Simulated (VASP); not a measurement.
# Ta (P6_3/mmc) in VASP: a series of runs

The runs below take Ta through relaxation of cell and atoms, single point, with revPBE.

All numbers are computed with VASP 6.6.1; they aren't measurements. Logs are shortened: lines on timing, memory, paths and dates and some standing lists are left out, and cuts for length are marked.

## (1) The cell of the first run

Symmetry: P6_3/mmc, No. 194, hexagonal system. Conventional cell: a = 2.945 Å, b = 2.945 Å, c = 4.809 Å, α = 90.00°, β = 90.00°, γ = 120.00°. Within 3.9 Å of Ta (site symmetry -6m2) lie 12 Ta at 2.95 Å.

This isn't the form of Ta at room conditions, which is bcc.

## (2) Relaxation of cell and atoms, revPBE

Input file INCAR:

```
SYSTEM = Ta
  PREC = Accurate
  ENCUT = 500
  EDIFF = 1E-7
  ISMEAR = -1
  SIGMA = 0.1
  LREAL = .False.
  LASPH = .True.
  NELM = 120
  ALGO = Normal
  ISIF = 3
  LWAVE = .False.
  LCHARG = .False.
  GGA = RE
  IBRION = 2
  NSW = 80
  EDIFFG = -0.01
  GGA_COMPAT = .False.
  NELMIN = 4
```

Input file KPOINTS:

```
Automatic mesh
0
Gamma
  12 12 7
  0 0 0
```

Input file POSCAR:

```
Ta
1.0
    2.9451288715      0.0000000000      0.0000000000
   -1.4725644358      2.5505564202      0.0000000000
    0.0000000000      0.0000000000      4.8093954472
Ta
2
Direct
    0.3333333333      0.6666666667      0.2500000000
    0.6666666667      0.3333333333      0.7500000000
```

Potentials or basis: VASP PAW PBE potentials, release 64 (Ta_pv).

The run is started by

```console
> cat potpaw_PBE.64/Ta_pv/POTCAR > POTCAR
> mpirun -np 1 vasp_std > vasp.out
```

OUTCAR:

```text
SYSTEM = Ta
   PREC = Accurate
   ENCUT = 500
   EDIFF = 1E-7
   ISMEAR = -1
   LREAL = .False.
   LASPH = .True.
   NELM = 120
   ISIF = 3
   GGA = RE
   IBRION = 2
   NSW = 80
   EDIFFG = -0.01
   NELMIN = 4

 ion  position               nearest neighbor table
   1  0.333  0.667  0.250-   2 2.95   2 2.95   2 2.95   2 2.95   2 2.95   2 2.95
   2  0.667  0.333  0.750-   1 2.95   1 2.95   1 2.95   1 2.95   1 2.95   1 2.95

  LATTYP: Found a hexagonal cell.
 ALAT       =     2.9451288715
 C/A-ratio  =     1.6330000000

  Lattice vectors:

 A1 = (   2.9451288715,   0.0000000000,   0.0000000000)
 A2 = (  -1.4725644358,   2.5505564202,   0.0000000000)
 A3 = (   0.0000000000,   0.0000000000,   4.8093954472)

Analysis of symmetry for initial positions (statically):
=====================================================================
 Subroutine PRICEL returns:
 Original cell was already a primitive cell.

 Routine SETGRP: Setting up the symmetry group for a
 hexagonal supercell.

 Subroutine GETGRP returns: Found 24 space group operations
 (whereof 12 operations were pure point group operations)
 out of a pool of 24 trial point group operations.

The static configuration has the point symmetry D_3d.
 The point group associated with its full space group is D_6h.

Analysis of symmetry for dynamics (positions and initial velocities):
=====================================================================
 Subroutine PRICEL returns:
 Original cell was already a primitive cell.

 Routine SETGRP: Setting up the symmetry group for a
 hexagonal supercell.

 Subroutine GETGRP returns: Found 24 space group operations
 (whereof 12 operations were pure point group operations)
 out of a pool of 24 trial point group operations.

The dynamic configuration has the point symmetry D_3d.
 The point group associated with its full space group is D_6h.

 Subroutine INISYM returns: Found 24 space group operations
 (whereof 12 operations are pure point group operations),
 and found     1 'primitive' translations

----------------------------------------------------------------------------------------

                                     Primitive cell

  volume of cell :      36.1268

  direct lattice vectors                    reciprocal lattice vectors
     2.945128872  0.000000000  0.000000000     0.339543716  0.196035656  0.000000000
    -1.472564436  2.550556420  0.000000000     0.000000000  0.392071311  0.000000000
     0.000000000  0.000000000  4.809395447     0.000000000  0.000000000  0.207926341

  length of vectors
     2.945128872  2.945128872  4.809395447     0.392071311  0.392071311  0.207926341

  position of ions in fractional coordinates (direct lattice)
     0.333333333  0.666666667  0.250000000
     0.666666667  0.333333333  0.750000000

  ion indices of the primitive-cell ions
   primitive index   ion index
                 1           1
                 2           2

----------------------------------------------------------------------------------------

 KPOINTS: Automatic mesh

Automatic generation of k-mesh.
 Grid dimensions read from file:
 generate k-points for:   12   12    7

 Generating k-lattice:

  Cartesian coordinates                     Fractional coordinates (reciprocal lattice)
     0.028295310  0.016336305  0.000000000     0.083333333 -0.000000000  0.000000000
     0.000000000  0.032672609  0.000000000     0.000000000  0.083333333  0.000000000
     0.000000000  0.000000000  0.029703763     0.000000000  0.000000000  0.142857143

  Length of vectors
     0.032672609  0.032672609  0.029703763

  Shift w.r.t. Gamma in fractional coordinates (k-lattice)
     0.000000000  0.000000000  0.000000000

 Subroutine IBZKPT returns following result:
 ===========================================

 Found     76 irreducible k-points:

 Following reciprocal coordinates:
            Coordinates               Weight
  0.000000  0.000000  0.000000      1.000000
  0.083333  0.000000  0.000000      6.000000
  0.166667  0.000000  0.000000      6.000000
  0.250000  0.000000  0.000000      6.000000
  0.333333  0.000000  0.000000      6.000000
  0.416667  0.000000  0.000000      6.000000
[... 16 lines left out ...]
  0.250000  0.000000  0.142857     12.000000
  0.333333  0.000000  0.142857     12.000000
 [... further k-points ...]
   k-points           NKPTS =     76   k-points in BZ     NKDIM =     76   number of bands    NBANDS=     15
   number of dos      NEDOS =    301   number of ions     NIONS =      2
   total plane-waves  NPLWV =  20736
   dimension x,y,z NGX =    24 NGY =   24 NGZ =   36
   dimension x,y,z NGXF=    48 NGYF=   48 NGZF=   72
   ions per type =               2
   NGX,Y,Z   is equivalent  to a cutoff of  13.55, 13.55, 12.44 a.u.
   NGXF,Y,Z  is equivalent  to a cutoff of  27.09, 27.09, 24.89 a.u.
 SYSTEM =  Ta
   PREC   = accura    normal or accurate (medium, high low for compatibility)
   ISTART =      0    job   : 0-new  1-cont  2-samecut
   ICHARG =      2    charge: 1-file 2-atom 10-const
   ISPIN  =      1    spin polarized calculation?
   LNONCOLLINEAR =      F non collinear calculations
   LSORBIT =      F    spin-orbit coupling
   LASPH  =      T    aspherical Exc in radial PAW
   ENCUT  =  500.0 eV  36.75 Ry    6.06 a.u.   5.37  5.37  8.77*2*pi/ulx,y,z
   NELM   =    120;   NELMIN=  4; NELMDL= -5     # of ELM steps
   EDIFF  = 0.1E-06   stopping-criterion for ELM
   LREAL  =      F    real-space projection
   EDIFFG = -.1E-01   stopping-criterion for IOM
   NSW    =     80    number of steps for IOM
   IBRION =      2    ionic relax: 0-MD 1-quasi-New 2-CG
   NFREE  =      1    steps in history (QN), initial steepest desc. (CG)
   ISIF   =      3    stress and relaxation
   ISYM   =      2    0-nonsym 1-usesym 2-fastsym
   POTIM  = 0.5000    time-step for ionic-motion
   TEBEG  =    0.0;   TEEND  =   0.0 temperature during run
   PSTRESS=    0.0 pullay stress
   NELECT =      22.0000    total number of electrons
   NUPDOWN=      -1.0000    fix difference up-down
   EMIN   =  10.00;   EMAX   =-10.00  energy-range for DOS
   EFERMI =   0.00;   METHOD = LEGACY
   ISMEAR =    -1;   SIGMA  =   0.10  broadening in eV -4-tet -1-fermi 0-gaus
   EFERMI_NEDOS =   21; number of points for ismear=-14 and -15
   IALGO  =     38    algorithm
   IMIX   =      4    mixing-type and parameters
     AMIX     =   0.40;   BMIX     =  1.00
     AMIX_MAG =   1.60;   BMIX_MAG =  1.00
  volume/ion in A,a.u.               =      18.06       121.90
  Fermi-wavevector in a.u.,A,eV,Ry     =   1.387626  2.622233 26.198105  1.925506
  Thomas-Fermi vector in A             =   2.511829
   LORBIT       =      0    0 simple, 1 ext, 2 COOP (PROOUT), +10 PAW based schemes
   GGA     = RE    functional components
   LHFCALC =     F    Hartree Fock is set to
   AEXX    =    0.0000 exact exchange contribution
   IVDW    =     0    specifies the selected vdW correction
   LEPSILON=     F    determine dielectric tensor
   LRPA    =     F    only Hartree local field effects (RPA)
 conjugate gradient relaxation of ions
 non-spin polarized calculation
  energy-cutoff  :      500.00
  volume of cell :       36.13
 maximum number of plane-waves:       941
 NGX is ok and might be reduce to    24

--------------------------------------- Ionic step        1  -------------------------------------------

 number of electron      22.0000003 magnetization

 Free energy of the ion-electron system (eV)
  ---------------------------------------------------
  ext. energy  EPLUGINS =         0.00000000
  ---------------------------------------------------
  free energy    TOTEN  =       -22.18182790 eV

  energy without entropy =      -22.08879184  energy(sigma->0) =      -22.13530987

------------------------ aborting loop because EDIFF is reached ----------------------------------------

  FORCE on cell =-STRESS in cart. coord.  units (eV):
  Direction    XX          YY          ZZ          XY          YZ          ZX
  --------------------------------------------------------------------------------------
  -------------------------------------------------------------------------------------
  Total        1.3578712      1.3578712      4.0582951     -0.0000000      0.0000000     -0.0000000
  in kB       60.2198171     60.2198171    179.9800952     -0.0000000      0.0000000     -0.0000000
  external PRESSURE =     100.1399098 kB  Pullay stress =       0.0000000 kB
[... 201 lines left out ...]
  energy  without entropy=      -22.2363849995  energy(sigma->0) =      -22.27870970

--------------------------------------- Ionic step        7  -------------------------------------------

 number of electron      22.0000003 magnetization

 Free energy of the ion-electron system (eV)
  ---------------------------------------------------
  ext. energy  EPLUGINS =         0.00000000
  ---------------------------------------------------
  free energy    TOTEN  =       -22.32334842 eV

  energy without entropy =      -22.23734699  energy(sigma->0) =      -22.28034771

 E-fermi :   5.5614     XC(G=0): -12.2998

 val. band max:        5.5485237512   @ k =   0.3333   0.0000   0.2857
 cond. band min:       5.5641612645   @ k =   0.1667   0.0000   0.1429
 fundamental gap:      0.0156375133
 Fermi energy:         5.5614311690

 k-point     1 :       0.0000    0.0000    0.0000
  band No.  band energies     occupation
      1     -29.0270      2.00000
      2     -28.2373      2.00000
      3     -28.1319      2.00000
      4     -28.1319      2.00000
      5     -28.0511      2.00000
      6     -28.0511      2.00000
      7      -2.5733      2.00000
      8       0.7096      2.00000
      9       5.0619      1.98655
     10       5.4136      1.62872
     11       6.1720      0.00445
     12       6.1720      0.00445
     13       6.7348      0.00002
     14       6.7348      0.00002
     15       8.4938      0.00000
[... 397 lines left out ...]
 k-point    24 :       0.3333    0.0000    0.1429
  band No.  band energies     occupation
      1     -28.8971      2.00000
      2     -28.8002      2.00000
      3     -28.6953      2.00000
      4     -28.3221      2.00000
      5     -28.3118      2.00000
      6     -28.2030      2.00000
      7       0.5791      2.00000
      8       2.2638      2.00000
      9       2.9592      2.00000
     10       4.3748      1.99999
     11       5.4826      1.37491
     12       5.9582      0.03712
     13       6.9281      0.00000
     14       8.6699      0.00000
     15       9.7104      0.00000

 [... further k-points ...]

------------------------ aborting loop because EDIFF is reached ----------------------------------------

  FORCE on cell =-STRESS in cart. coord.  units (eV):
  Direction    XX          YY          ZZ          XY          YZ          ZX
  --------------------------------------------------------------------------------------
  -------------------------------------------------------------------------------------
  Total       -0.0035336     -0.0035336      0.0058072      0.0000000      0.0000000      0.0000000
  in kB       -0.1491394     -0.1491394      0.2450996      0.0000000      0.0000000      0.0000000
  external PRESSURE =      -0.0177264 kB  Pullay stress =       0.0000000 kB
[... 17 lines left out ...]
  FREE ENERGIE OF THE ION-ELECTRON SYSTEM (eV)
  ---------------------------------------------------
  free  energy   TOTEN  =       -22.3233484189 eV

  energy  without entropy=      -22.2373469942  energy(sigma->0) =      -22.28034771

 reached required accuracy - stopping structural energy minimisation
```

Run time: 2.8 min. Hardware: 1 thread of Intel Xeon (Emerald Rapids), shared host; peak memory 0.18 GiB.

Results:

* Free energy: -22.3233 eV
* Relaxed volume: 18.98 Å³/atom
* Relaxed cell: a = 2.912 Å, b = 2.912 Å, c = 5.168 Å, α = 90.00°, β = 90.00°, γ = 120.00°
* Space group after relaxing (to 0.1 Å): P6_3/mmc (No. 194)
* Energy gained by relaxing: 70.8 meV/atom
* Ionic steps: 7
* Pressure after relaxing: 0.0 GPa
* Band gap on the k mesh: zero (bands 11 and 12 overlap by 1.69 eV)

Step by step:
```
step  energy change (eV)  largest force (eV/Å)  pressure (GPa)  volume (Å³)
   1              0.0000                0.0000           10.01        36.13
   2              0.1069                0.0000          -16.19        42.30
   3             -0.0913                0.0000           -2.62        38.51
   4             -0.1406                0.0000           -1.15        38.20
   5             -0.1407                0.0000           -1.09        38.19
   6             -0.1392                0.0000            1.88        37.58
   7             -0.1415                0.0000            0.00        37.96
```

Final structure:
```cif
data_structure
_symmetry_space_group_name_H-M 'P 1'
_symmetry_Int_Tables_number 1
_cell_length_a 2.9123
_cell_length_b 2.9123
_cell_length_c 5.1680
_cell_angle_alpha 90.000
_cell_angle_beta 90.000
_cell_angle_gamma 120.000
_cell_volume 37.96
loop_
_atom_site_label
_atom_site_type_symbol
_atom_site_fract_x
_atom_site_fract_y
_atom_site_fract_z
_atom_site_occupancy
Ta1 Ta 0.33333 0.66667 0.25000 1
Ta2 Ta 0.66667 0.33333 0.75000 1
```

Caveat: the PAW data sets were made with another functional, which shifts forces and pressure a little; spin-orbit coupling is left out, which moves the levels of the heavy elements.

## (3) Single point, revPBE

This run uses another cell than the first one, of 18.98 Å³/atom.

Input file INCAR:

```
SYSTEM = Ta
PREC = Accurate ; ENCUT = 500
EDIFF = 1E-6 ; ISMEAR = -1
SIGMA = 0.1 ; LREAL = .FALSE.
LASPH = .TRUE. ; NELM = 120
ALGO = Normal ; ISIF = 2
LWAVE = .FALSE. ; LCHARG = .TRUE.
GGA = RE ; LELF = .TRUE.
LVHAR = .TRUE. ; NBANDS = 18
GGA_COMPAT = .FALSE.
```

Input file KPOINTS:

```
regular mesh
0
G
  12 12 7
  0 0 0
```

Input file POSCAR:

```
Ta
1.0
    2.9120805103      0.0000000000      0.0000000000
   -1.4560402552      2.5219356998      0.0000000000
    0.0000000000      0.0000000000      5.1686026250
Ta
2
Direct
    0.3333333333      0.6666666667      0.2500000000
    0.6666666667      0.3333333333      0.7500000000
```

Potentials or basis: VASP PAW PBE potentials, release 64 (Ta_pv).

The run is started by

```console
> cat potpaw_PBE.64/Ta_pv/POTCAR > POTCAR
> mpirun -np 1 vasp_std > vasp.out
```

Wall time 22 s (1 thread of Intel Xeon 8481C, shared host); peak memory 0.18 GiB.

The run converged. Its results:

- Free energy: -22.3243 eV
- Pressure: 0.0 GPa
- Band gap on the k mesh: zero (bands 11 and 12 overlap by 1.69 eV)

Levels at points of the mesh, in eV from the Fermi level:
```
           k point  band 7  band 8  band 9  band 10  band 11  band 12  band 13  band 14  band 15  band 16
(0.00, 0.00, 0.00)   -8.13   -4.85   -0.50    -0.15     0.61     0.61     1.17     1.17     2.93     2.93
(0.50, 0.00, 0.00)   -4.00   -3.77   -3.27    -0.51    -0.34     0.51     0.86     5.49     6.32     6.62
```

Caveat: the PAW data sets were made with another functional, which shifts forces and pressure a little; spin-orbit coupling is left out, which moves the levels of the heavy elements.
